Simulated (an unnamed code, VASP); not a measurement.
## B2O in VASP and in the unnamed code

```
B O
1.0
     0.00000    2.46769    2.46769
     2.46769    0.00000    2.46769
     2.46769    2.46769    0.00000
B O
2 1
Direct
  0.25000 0.25000 0.25000
  0.75000 0.75000 0.75000
  0.00000 0.00000 0.00000
```

Alike in both runs: functional PBE; k mesh 16 × 16 × 16; occupations gaussian, width 0.1 eV; no spin polarisation.

The unnamed code relaxed the structure, and its values are those at the end. VASP's run is a single point on that final structure, the one shown.

|  | VASP | unnamed code |
| --- | --- | --- |
| version | VASP 6.6.1 | unnamed code |
| potentials or method | VASP PAW PBE potentials, release 64 (B, O) | scalar-relativistic, plane waves, PAW |
| plane-wave cutoff (eV) | 520 | 420 |
| valence electrons in the cell | 12 | 12 |

VASP gave:

| Property | Result |
| --- | --- |
| gap on the k mesh at the Fermi level (eV) | none |
| pressure (GPa) | -0.1 |

What did the unnamed code give for the same quantities?

gap on the k mesh at the Fermi level (eV): none; pressure (GPa): 0.0.

A gap of «none» marks a metal or a gap that the smearing closes. The functional is the same, so the differences come from potentials, cutoffs and numerics.

Run times:

- unnamed code: 5.6 s of wall time on 1 thread of an Intel Xeon 6975P-C (Granite Rapids), started by `dft run input.yaml --threads 1 --pin off --max-ram 2560MiB --backend cpu --events-out ev --progress --plain --runs-dir out`.

Each time is that of a single run on a shared host, so it is rough. The unnamed code's time covers its whole relaxation, of 4 steps. The unnamed code was a development build.
